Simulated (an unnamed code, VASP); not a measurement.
# Two plane-wave programs on SiS2

```
CELL_PARAMETERS angstrom
-3.14730 5.53388 2.79688
3.14730 -5.53388 2.79688
3.14730 5.53388 -2.79688
ATOMIC_POSITIONS crystal
Si 0.75000 0.75000 0.00000
Si 0.25000 0.25000 0.00000
S 0.89611 0.81599 0.71211
S 0.10389 0.18401 0.28789
S 0.39611 0.68401 0.08012
S 0.60389 0.31599 0.91988
```

Alike in both runs: task relaxation of cell and atoms; functional PBE; k mesh 8 × 8 × 8; occupations gaussian, width 0.05 eV; no spin polarisation.

```csv
,VASP,unnamed code
version,VASP 6.6.1,unnamed code
potentials or method,"VASP PAW PBE potentials, release 64 (Si, S)","scalar-relativistic, plane waves, PAW"
plane-wave cutoff (eV),500,420
valence electrons in the cell,32,32
```

The unnamed code gave:

| Item | Value |
| --- | --- |
| gap on the k mesh at the Fermi level, each at its own relaxed structure (eV) | 3.10 |
| relaxed volume (Å³/atom) | 32.48 |
| relaxed length of the cell vector where the two differ most in proportion (Å) | 6.954 |

Which values does VASP return?

gap on the k mesh at the Fermi level, each at its own relaxed structure (eV): 3.12; relaxed volume (Å³/atom): 32.40; relaxed length of the cell vector where the two differ most in proportion (Å): 6.949.

How long it took:

- unnamed code: 13 s of wall time on 4 threads of an AMD EPYC 7R43 (Zen 3), started by `dft run input.yaml --threads 4 --pin off --max-ram 7168MiB --backend cpu --events-out ev --progress --plain --runs-dir out`.

Each time is that of a single run on a shared host, so it is rough. The unnamed code's time covers its whole relaxation, of 2 steps. The unnamed code was a development build.
